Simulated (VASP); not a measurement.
A run of VASP 6.6.1 is set up as follows.

File INCAR:

```
SYSTEM = NbFe2N3
  PREC = Accurate
  ENCUT = 700
  EDIFF = 1E-6
  ISMEAR = 0
  SIGMA = 0.1
  LREAL = .FALSE.
  LASPH = .TRUE.
  NELM = 120
  ALGO = Normal
  ISIF = 2
  LWAVE = .FALSE.
  LCHARG = .FALSE.
  GGA = PE
  NBANDS = 39
  GGA_COMPAT = .FALSE.
```

KPOINTS

```
Automatic mesh
0
G
  6 6 14
  0 0 0
```

Contents of POSCAR:

```
NbFe2N3
1.0
    5.8062116919      0.0000000000      0.0000000000
   -2.9031058459      5.0283268249      0.0000000000
    0.0000000000      0.0000000000      2.6242397401
Nb Fe N
1 2 3
Direct
    0.0000000000      0.0000000000      0.5000000000
    0.3333333333      0.6666666667      0.0000000000
    0.6666666667      0.3333333333      0.0000000000
    0.5000000000      0.0000000000      0.0000000000
    0.0000000000      0.5000000000      0.0000000000
    0.5000000000      0.5000000000      0.0000000000
```

Potentials or basis: VASP PAW PBE potentials, release 64 (Nb_sv, Fe_sv, N).

Run with:

```bash
$ cat potpaw_PBE.64/Nb_sv/POTCAR potpaw_PBE.64/Fe_sv/POTCAR potpaw_PBE.64/N/POTCAR > POTCAR
$ mpirun -np 1 vasp_std > vasp.out
```

Estimate the pressure.

-0.6 GPa.

Estimate the band gap on the k mesh.

zero (bands 30 and 31 overlap by 1.53 eV).

Stress tensor (GPa, compression positive):
```
-0.63  0.00  0.00
 0.00 -0.63  0.00
 0.00  0.00 -0.40
```

Caveat: the run has no spin polarisation. Spin polarisation is off, so any magnetic state and its effect on volume and gap are missing.

Cost: the PBE single point behind this (6 atoms in its input) needed 4.4 min on one MPI rank of AMD EPYC 7R13 (Zen 3). The host was shared, so the time is rough.
